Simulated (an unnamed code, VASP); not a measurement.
## CaAl5ZnSi9: VASP beside the unnamed code

```
Al Si Ca Zn
1.0
    -4.20932    4.31378   -3.78201
     4.27997    4.49935    3.89208
     4.12533   -4.42317   -3.81296
Al Si Ca Zn
5 9 1 1
Direct
  0.26473 0.04332 0.62328
  0.99467 0.26488 0.76217
  0.23180 0.37926 0.56118
  0.77409 0.97730 0.25780
  0.49065 0.44986 0.11525
  0.35533 0.80519 0.33336
  0.64738 0.40829 0.71205
  0.00833 0.67049 0.57264
  0.70410 0.30858 0.39009
  0.75542 0.84729 0.55261
  0.14052 0.43917 0.21558
  0.89728 0.65351 0.16441
  0.71367 0.23693 0.96652
  0.31712 0.68603 0.93627
  0.13580 0.01073 0.06981
  0.57030 0.81491 0.78195
```

Alike in both runs: functional PBE; k mesh 4 × 4 × 4; occupations gaussian, width 0.1 eV; no spin polarisation.

The unnamed code relaxed the structure, and its values are those at the end. VASP's run is a single point on that final structure, the one shown.

```csv
,VASP,unnamed code
version,VASP 6.6.1,unnamed code
potentials or method,"VASP PAW PBE potentials, release 64 (Al, Si, Ca_sv, Zn)","scalar-relativistic, plane waves, PAW"
plane-wave cutoff (eV),520,420
valence electrons in the cell,73,73
```

VASP gave:

| Quantity | Value |
| --- | --- |
| gap on the k mesh at the Fermi level (eV) | none |
| pressure (GPa) | 0.1 |
| rms of the force components (eV/Å) | 0.013 |

**Question.** Which values does the unnamed code return?

**Answer.** gap on the k mesh at the Fermi level (eV): none; pressure (GPa): 0.1; rms of the force components (eV/Å): 0.011.

A gap of «none» marks a metal or a gap that the smearing closes.

Time and hardware:

|  | VASP | unnamed code |
| --- | --- | --- |
| wall time | not given | 59 s |
| run on | 1 core | 4 threads |
| processor | virtual AMD Turin | Intel Xeon 6975P-C (Granite Rapids) |
| launch command | `mpirun -np 1 vasp_std > vasp.out` | `dft run input.yaml --threads 4 --pin off --max-ram 9216MiB --backend cpu --events-out ev --progress --plain --runs-dir out` |

Each run was timed once on a shared host, so it is rough. The unnamed code's time covers its whole relaxation, of 8 steps. The unnamed code was a development build. These times show the scale of the cost.
